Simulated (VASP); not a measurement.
Set up this calculation in VASP 6.6.1, as the native input.

```yaml
Task: single point
Functional: PBE
Potentials_or_basis: VASP PAW PBE potentials, release 64 (Mg, Se)
Cutoff: 600 eV
k_mesh: 4 × 4 × 4
Occupations: gaussian, width 0.2 eV
Spin: no spin polarisation
Dipole_correction: no
Further_INCAR_settings: ALGO = Normal; EDIFF = 1e-06; NBANDS = 20
```

The structure of Mg7Se lies in POSCAR:

```
Mg7Se
1.0
   -4.1172478852      4.1172478852      3.0244908685
    4.1172478852     -4.1172478852      3.0244908685
    4.1172478852      4.1172478852     -3.0244908685
Mg Se
7 1
Direct
    0.7235561917      0.7235561917      0.4471123834
    0.2764438083      0.2764438083      0.5528876166
    0.7235561917      0.2764438083      0.0000000000
    0.2764438083      0.7235561917      0.0000000000
    0.7500000000      0.2500000000      0.5000000000
    0.2500000000      0.7500000000      0.5000000000
    0.0000000000      0.0000000000      0.0000000000
    0.5000000000      0.5000000000      0.0000000000
```

The cell was generated, and may not be a known phase.

These files were run (other wordings do the same):

INCAR

```
PREC     = Accurate       # precision mode
ENCUT    = 600            # plane-wave cutoff, eV
EDIFF    = 1E-6           # SCF threshold, eV
ISMEAR   = 0              # smearing method
SIGMA    = 0.2            # smearing width, eV
LREAL    = F              # projectors in reciprocal space
LASPH    = T              # aspherical terms in the spheres
NELM     = 120            # most SCF steps
ALGO     = Normal         # electronic algorithm
ISIF     = 2              # what is computed and relaxed
LWAVE    = F              # write WAVECAR
LCHARG   = F              # write CHGCAR
GGA      = PE             # functional
NBANDS   = 20             # bands
GGA_COMPAT= F
```

KPOINTS

```
regular mesh
0
Gamma
  4 4 4
```

Potentials or basis: VASP PAW PBE potentials, release 64 (Mg, Se).

The run is started by

```bash
$ cat potpaw_PBE.64/Mg/POTCAR potpaw_PBE.64/Se/POTCAR > POTCAR
$ mpirun -np 1 vasp_std > vasp.out
```

It gave:

```
Pressure               : -0.2 GPa
Largest force          : 0.026 eV/Å
Band gap on the k mesh : zero (bands 10 and 11 overlap by 0.62 eV)
```

Caveat: semilocal functionals underestimate gaps, and a narrow one can read as zero.

Wall time 2.1 min on 1 thread of Intel Xeon 8481C (shared host), peak memory 0.39 GiB.
